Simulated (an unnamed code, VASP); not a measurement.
**One calculation of As, two programs**

```xyz
4
Lattice="4.6872 0.0000 0.0000 0.0000 3.6339 0.0000 0.0000 0.0000 28.2704" Properties=species:S:1:pos:R:3 pbc="T T T"
As    0.3375    0.0000   10.6853
As    2.0060    1.8169   10.6853
As    2.6811    1.8169    8.3147
As    4.3496    0.0000    8.3147
```

Change from the starting cell: uniaxial_x strain -2.5%.

Alike in both runs: task single point; functional r2SCAN; k mesh 6 × 8 × 1; no spin polarisation.

```csv
,VASP,unnamed code
version,VASP 6.6.1,unnamed code
potentials or method,"VASP PAW PBE potentials, release 64 (As)","plane waves, PAW"
plane-wave cutoff (eV),520,500
occupations,"gaussian, width 0.01 eV",fixed
valence electrons in the cell,20,60
```

The unnamed code gave:

| Item | Value |
| --- | --- |
| gap on the k mesh at the Fermi level (eV) | 0.99 |
| rms of the force components (eV/Å) | 0.005 |

Task: Estimate VASP's values.

Result: gap on the k mesh at the Fermi level (eV): 0.99; rms of the force components (eV/Å): 0.022.

VASP's potentials were made for PBE, not for r2SCAN. Atom by atom the forces differ by 0.022 eV/Å (rms over components). VASP's potentials hold 20 valence electrons a cell and the unnamed code's 60, so a difference there can come from the potentials and not from the codes.

How long it took:

- unnamed code: 16 s of wall time on 4 threads of an Intel Xeon Platinum 8375C (Ice Lake), started by `dft run input.yaml --threads 4 --pin off --max-ram 5529MiB --backend cpu --events-out ev --progress --plain --runs-dir out`.

Each run was timed once on a shared host, so it is rough. A run may also have computed things that aren't shown. The unnamed code was a development build.
